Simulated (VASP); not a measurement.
# In (P6/mmm) in VASP: notebook

The runs below take In through relaxation of cell and atoms, with PBE.

Everything below comes from runs of VASP 6.6.1. Logs are shortened: lines on timing, memory, paths and dates and some standing lists are left out, and cuts for length are marked.

### Step 1. The cell of the first run

It takes space group P6/mmm (No. 191, hexagonal). The conventional cell has a = 2.436 Å, b = 2.436 Å, c = 2.290 Å, α = 90.00°, β = 90.00°, γ = 120.00°. Within 3.0 Å of In (site symmetry 6/mmm) lie 8 In at 2.29 to 2.44 Å.

This isn't the form of In at room conditions, which is tetragonal.

### Step 2. Relaxation of cell and atoms, PBE, target pressure 280 GPa, at which the enthalpy is minimised

Input file INCAR:

```
SYSTEM = In
ALGO = Normal
EDIFF = 1E-6
EDIFFG = -0.005
ENCUT = 600
GGA = PE
IBRION = 2
ISIF = 3
ISMEAR = -1
LASPH = .True.
LCHARG = .False.
LREAL = .False.
LWAVE = .False.
NELM = 60
NSW = 60
PREC = Accurate
PSTRESS = 2800.0
SIGMA = 0.05
```

Input file KPOINTS:

```
k-points
0
Gamma
  18 18 17
  0 0 0
```

Input file POSCAR:

```
In
1.0
    2.4363444807      0.0000000000      0.0000000000
   -1.2181722403      2.1099362126      0.0000000000
    0.0000000000      0.0000000000      2.2901638118
In
1
Direct
    0.0000000000      0.0000000000      0.0000000000
```

Potentials or basis: VASP PAW PBE potentials, release 64 (In_d).

Launch:

```sh
cat potpaw_PBE.64/In_d/POTCAR > POTCAR
mpirun -np 1 vasp_std > vasp.out
```

OUTCAR:

```text
SYSTEM = In
   EDIFF = 1E-6
   EDIFFG = -0.005
   ENCUT = 600
   GGA = PE
   IBRION = 2
   ISIF = 3
   ISMEAR = -1
   LASPH = .True.
   LREAL = .False.
   NELM = 60
   NSW = 60
   PREC = Accurate
   PSTRESS = 2800.0

 ion  position               nearest neighbor table
   1  0.000  0.000  0.000-

  LATTYP: Found a hexagonal cell.
 ALAT       =     2.4363444807
 C/A-ratio  =     0.9400000000

  Lattice vectors:

 A1 = (   2.4363444807,   0.0000000000,   0.0000000000)
 A2 = (  -1.2181722403,   2.1099362126,   0.0000000000)
 A3 = (   0.0000000000,   0.0000000000,   2.2901638118)

Analysis of symmetry for initial positions (statically):
=====================================================================
 Subroutine PRICEL returns:
 Original cell was already a primitive cell.

 Routine SETGRP: Setting up the symmetry group for a
 hexagonal supercell.

 Subroutine GETGRP returns: Found 24 space group operations
 (whereof 24 operations were pure point group operations)
 out of a pool of 24 trial point group operations.

The static configuration has the point symmetry D_6h.

Analysis of symmetry for dynamics (positions and initial velocities):
=====================================================================
 Subroutine PRICEL returns:
 Original cell was already a primitive cell.

 Routine SETGRP: Setting up the symmetry group for a
 hexagonal supercell.

 Subroutine GETGRP returns: Found 24 space group operations
 (whereof 24 operations were pure point group operations)
 out of a pool of 24 trial point group operations.

The dynamic configuration has the point symmetry D_6h.

 Subroutine INISYM returns: Found 24 space group operations
 (whereof 24 operations are pure point group operations),
 and found     1 'primitive' translations

----------------------------------------------------------------------------------------

                                     Primitive cell

  volume of cell :      11.7727

  direct lattice vectors                    reciprocal lattice vectors
     2.436344481  0.000000000  0.000000000     0.410450988  0.236973989  0.000000000
    -1.218172240  2.109936213  0.000000000     0.000000000  0.473947977  0.000000000
     0.000000000  0.000000000  2.290163812     0.000000000  0.000000000  0.436649988

  length of vectors
     2.436344481  2.436344481  2.290163812     0.473947977  0.473947977  0.436649988

  position of ions in fractional coordinates (direct lattice)
     0.000000000  0.000000000  0.000000000

  ion indices of the primitive-cell ions
   primitive index   ion index
                 1           1

----------------------------------------------------------------------------------------

 KPOINTS: k-points

Automatic generation of k-mesh.
 Grid dimensions read from file:
 generate k-points for:   18   18   17

 Generating k-lattice:

  Cartesian coordinates                     Fractional coordinates (reciprocal lattice)
     0.022802833  0.013165222  0.000000000     0.055555556  0.000000000  0.000000000
     0.000000000  0.026330443  0.000000000     0.000000000  0.055555556  0.000000000
     0.000000000  0.000000000  0.025685293     0.000000000  0.000000000  0.058823529

  Length of vectors
     0.026330443  0.026330443  0.025685293

  Shift w.r.t. Gamma in fractional coordinates (k-lattice)
     0.000000000  0.000000000  0.000000000

 Subroutine IBZKPT returns following result:
 ===========================================

 Found    333 irreducible k-points:

 Following reciprocal coordinates:
            Coordinates               Weight
  0.000000  0.000000  0.000000      1.000000
  0.055556  0.000000  0.000000      6.000000
  0.111111  0.000000  0.000000      6.000000
  0.166667  0.000000  0.000000      6.000000
  0.222222  0.000000  0.000000      6.000000
  0.277778  0.000000  0.000000      6.000000
[... 16 lines left out ...]
  0.333333  0.111111  0.000000     12.000000
  0.388889  0.111111  0.000000     12.000000
 [... further k-points ...]
   k-points           NKPTS =    333   k-points in BZ     NKDIM =    333   number of bands    NBANDS=     10
   number of dos      NEDOS =    301   number of ions     NIONS =      1
   total plane-waves  NPLWV =   7200
   dimension x,y,z NGX =    20 NGY =   20 NGZ =   18
   dimension x,y,z NGXF=    40 NGYF=   40 NGZF=   36
   ions per type =               1
   NGX,Y,Z   is equivalent  to a cutoff of  13.65, 13.65, 13.07 a.u.
   NGXF,Y,Z  is equivalent  to a cutoff of  27.29, 27.29, 26.13 a.u.
 SYSTEM =  In
   PREC   = accura    normal or accurate (medium, high low for compatibility)
   ISTART =      0    job   : 0-new  1-cont  2-samecut
   ICHARG =      2    charge: 1-file 2-atom 10-const
   ISPIN  =      1    spin polarized calculation?
   LNONCOLLINEAR =      F non collinear calculations
   LSORBIT =      F    spin-orbit coupling
   LASPH  =      T    aspherical Exc in radial PAW
   ENCUT  =  600.0 eV  44.10 Ry    6.64 a.u.   4.87  4.87  4.57*2*pi/ulx,y,z
   NELM   =     60;   NELMIN=  2; NELMDL= -5     # of ELM steps
   EDIFF  = 0.1E-05   stopping-criterion for ELM
   LREAL  =      F    real-space projection
   EDIFFG = -.5E-02   stopping-criterion for IOM
   NSW    =     60    number of steps for IOM
   IBRION =      2    ionic relax: 0-MD 1-quasi-New 2-CG
   NFREE  =      1    steps in history (QN), initial steepest desc. (CG)
   ISIF   =      3    stress and relaxation
   ISYM   =      2    0-nonsym 1-usesym 2-fastsym
   POTIM  = 0.5000    time-step for ionic-motion
   TEBEG  =    0.0;   TEEND  =   0.0 temperature during run
   PSTRESS= 2800.0 pullay stress
   NELECT =      13.0000    total number of electrons
   NUPDOWN=      -1.0000    fix difference up-down
   EMIN   =  10.00;   EMAX   =-10.00  energy-range for DOS
   EFERMI =   0.00;   METHOD = LEGACY
   ISMEAR =    -1;   SIGMA  =   0.05  broadening in eV -4-tet -1-fermi 0-gaus
   EFERMI_NEDOS =   21; number of points for ismear=-14 and -15
   IALGO  =     38    algorithm
   IMIX   =      4    mixing-type and parameters
     AMIX     =   0.40;   BMIX     =  1.00
     AMIX_MAG =   1.60;   BMIX_MAG =  1.00
  volume/ion in A,a.u.               =      11.77        79.45
  Fermi-wavevector in a.u.,A,eV,Ry     =   1.692120  3.197643 38.957143  2.863269
  Thomas-Fermi vector in A             =   2.773764
   LORBIT       =      0    0 simple, 1 ext, 2 COOP (PROOUT), +10 PAW based schemes
   GGA     = PE    functional components
   LHFCALC =     F    Hartree Fock is set to
   AEXX    =    0.0000 exact exchange contribution
   IVDW    =     0    specifies the selected vdW correction
   LEPSILON=     F    determine dielectric tensor
   LRPA    =     F    only Hartree local field effects (RPA)
 conjugate gradient relaxation of ions
 non-spin polarized calculation
  energy-cutoff  :      600.00
  volume of cell :       11.77
 maximum number of plane-waves:       405
 NGX is ok and might be reduce to    20

--------------------------------------- Ionic step        1  -------------------------------------------

 number of electron      13.0000001 magnetization

 Free energy of the ion-electron system (eV)
  ---------------------------------------------------
  ext. energy  EPLUGINS =         0.00000000
  ---------------------------------------------------
  free energy    TOTEN  =         3.69995998 eV

  energy without entropy =        3.70202965  energy(sigma->0) =        3.70099481

------------------------ aborting loop because EDIFF is reached ----------------------------------------

  FORCE on cell =-STRESS in cart. coord.  units (eV):
  Direction    XX          YY          ZZ          XY          YZ          ZX
  --------------------------------------------------------------------------------------
  -------------------------------------------------------------------------------------
  Total       20.4664046     20.4664046     22.6689007      0.0000000     -0.0000000      0.0000000
  in kB     2785.3358509   2785.3358508   3085.0803128      0.0000001     -0.0000000      0.0000000
  external PRESSURE =      85.2506715 kB  Pullay stress =    2800.0000000 kB
[... 207 lines left out ...]
  enthalpy is  TOTEN    =        24.2571356486 eV   P V=       20.7500431729

--------------------------------------- Ionic step        7  -------------------------------------------

 number of electron      12.9999999 magnetization

 Free energy of the ion-electron system (eV)
  ---------------------------------------------------
  ext. energy  EPLUGINS =         0.00000000
  ---------------------------------------------------
  free energy    TOTEN  =         3.50972100 eV

  energy without entropy =        3.51126138  energy(sigma->0) =        3.51049119

 E-fermi :  21.5501     XC(G=0): -14.6156

 val. band max:       21.5497898063   @ k =   0.0556   0.0000   0.2941
 cond. band min:      21.5802847290   @ k =   0.2222   0.2222   0.4118
 fundamental gap:      0.0304949226
 Fermi energy:        21.5501071379

 k-point     1 :       0.0000    0.0000    0.0000
  band No.  band energies     occupation
      1       1.4839      2.00000
      2       3.5418      2.00000
      3       3.5418      2.00000
      4       3.8478      2.00000
      5       5.9485      2.00000
      6       5.9485      2.00000
      7      31.6218      0.00000
      8      32.9788      0.00000
      9      38.7093      0.00000
     10      39.2913      0.00000
[... 287 lines left out ...]
 k-point    24 :       0.3889    0.1111    0.0000
  band No.  band energies     occupation
      1       1.9711      2.00000
      2       2.8323      2.00000
      3       4.6467      2.00000
      4       5.5482      2.00000
      5       5.6186      2.00000
      6      12.8609      2.00000
      7      18.7356      2.00000
      8      27.1792      0.00000
      9      36.4072      0.00000
     10      40.0316      0.00000

 [... further k-points ...]

------------------------ aborting loop because EDIFF is reached ----------------------------------------

  FORCE on cell =-STRESS in cart. coord.  units (eV):
  Direction    XX          YY          ZZ          XY          YZ          ZX
  --------------------------------------------------------------------------------------
  -------------------------------------------------------------------------------------
  Total       20.7433370     20.7433370     20.7491465      0.0000000      0.0000000      0.0000000
  in kB     2799.4499178   2799.4499176   2800.2339499      0.0000001      0.0000000      0.0000000
  external PRESSURE =      -0.2887382 kB  Pullay stress =    2800.0000000 kB
[... 16 lines left out ...]
  FREE ENERGIE OF THE ION-ELECTRON SYSTEM (eV)
  ---------------------------------------------------
  free  energy   TOTEN  =         3.5097210008 eV

  energy  without entropy=        3.5112613798  energy(sigma->0) =        3.51049119

  enthalpy is  TOTEN    =        24.2571339783 eV   P V=       20.7474129775

 reached required accuracy - stopping structural energy minimisation
```

Run time: 1.7 min. Hardware: 1 thread of Intel Xeon Platinum 8488C (Sapphire Rapids), shared host; peak memory 0.17 GiB.

What came out:

```yaml
Free_energy: 3.5097 eV
Relaxed_volume: 11.87 Å³/atom
Relaxed_cell: a = 2.428 Å, b = 2.428 Å, c = 2.326 Å, α = 90.00°, β = 90.00°, γ = 120.00°
Space_group_after_relaxing_to_0.1_Å: P6/mmm (No. 191)
Energy_change_on_relaxing_the_run_minimises_the_enthalpy: -190.2 meV/atom
Ionic_steps: 7
Pressure_after_relaxing: 280.0 GPa
Band_gap_on_the_k_mesh: zero (an odd number of electrons rules out a gap without spin polarisation)
```

The path:
| step | energy change (eV) | largest force (eV/Å) | pressure (GPa) | volume (Å³) |
| --- | --- | --- | --- | --- |
| 1 | 0.0000 | 0.0000 | 288.53 | 11.77 |
| 2 | -1.4313 | 0.0000 | 214.75 | 12.83 |
| 3 | -0.3186 | 0.0000 | 273.58 | 11.95 |
| 4 | -0.2845 | 0.0000 | 275.21 | 11.93 |
| 5 | 0.4789 | 0.0000 | 312.91 | 11.52 |
| 6 | -0.1929 | 0.0000 | 279.86 | 11.87 |
| 7 | -0.1902 | 0.0000 | 279.97 | 11.87 |

Final structure:
```
In
1.0
     2.42764    0.00000    0.00000
    -1.21382    2.10240    0.00000
     0.00000    0.00000    2.32605
In
1
Direct
  0.00000 0.00000 0.00000
```

Caveat: the cell is relaxed towards a set pressure, so the run minimises the enthalpy, not the energy; spin-orbit coupling is left out, which moves the levels of the heavy elements.

### Step 3. Relaxation of cell and atoms, PBE, target pressure 280 GPa, at which the enthalpy is minimised

This run uses another cell than the first one, of 11.85 Å³/atom.

Input file INCAR:

```
SYSTEM = In
  PREC = Accurate
  ENCUT = 600
  EDIFF = 1E-6
  ISMEAR = -1
  SIGMA = 0.05
  LREAL = .False.
  LASPH = .True.
  NELM = 80
  ALGO = Normal
  ISIF = 3
  LWAVE = .False.
  LCHARG = .False.
  GGA = PE
  IBRION = 2
  NSW = 32
  EDIFFG = -0.005
  PSTRESS = 2800.0
```

Input file KPOINTS:

```
Automatic mesh
0
Gamma
  18 18 17
  0 0 0
```

Input file POSCAR:

```
In
1.0
    2.4262735664      0.0000000000      0.0000000000
   -1.2131367832      2.1012145450      0.0000000000
    0.0000000000      0.0000000000      2.3243661442
In
1
Direct
    0.0000000000      0.0000000000      0.0000000000
```

Potentials or basis: VASP PAW PBE potentials, release 64 (In_d).

Launch:

```sh
cat potpaw_PBE.64/In_d/POTCAR > POTCAR
mpirun -np 1 vasp_std > vasp.out
```

It took 67 s on 1 thread of Intel Xeon Platinum 8488C (Sapphire Rapids), shared host; peak memory 0.17 GiB.

It converged, with:

```
Free energy                                                : 3.5108 eV
Relaxed volume                                             : 11.87 Å³/atom
Relaxed cell                                               : a = 2.428 Å, b = 2.428 Å, c = 2.326 Å, α = 90.00°, β = 90.00°, γ = 120.00°
Space group after relaxing (to 0.1 Å)                      : P6/mmm (No. 191)
Energy change on relaxing (the run minimises the enthalpy) : -37.3 meV/atom
Ionic steps                                                : 4
Pressure after relaxing                                    : 280.0 GPa
Band gap on the k mesh                                     : zero (an odd number of electrons rules out a gap without spin polarisation)
```

Step by step:
```tsv
step	energy change (eV)	largest force (eV/Å)	pressure (GPa)	volume (Å³)
1	0.0000	0.0000	281.17	11.85
2	-0.2565	0.0000	269.12	12.00
3	-0.0290	0.0000	280.40	11.87
4	-0.0373	0.0000	279.98	11.87
```

Final structure:
```cif
data_structure
_symmetry_space_group_name_H-M 'P 1'
_symmetry_Int_Tables_number 1
_cell_length_a 2.4276
_cell_length_b 2.4276
_cell_length_c 2.3260
_cell_angle_alpha 90.000
_cell_angle_beta 90.000
_cell_angle_gamma 120.000
_cell_volume 11.87
loop_
_atom_site_label
_atom_site_type_symbol
_atom_site_fract_x
_atom_site_fract_y
_atom_site_fract_z
_atom_site_occupancy
In1 In 0.00000 0.00000 0.00000 1
```

Levels at points of the mesh, in eV from the Fermi level:
```tsv
k point	band 3	band 4	band 5	band 6	band 7	band 8	band 9	band 10
(0.00, 0.00, 0.00)	-18.01	-17.70	-15.60	-15.60	10.07	11.43	17.16	17.16
(0.50, 0.00, 0.00)	-16.99	-15.91	-15.35	-8.50	-4.08	7.96	14.40	15.82
```

Caveat: the cell is relaxed towards a set pressure, so the run minimises the enthalpy, not the energy; spin-orbit coupling is left out, which moves the levels of the heavy elements.

The gap in the log of VASP goes by the Fermi energy; the results here count the filled bands.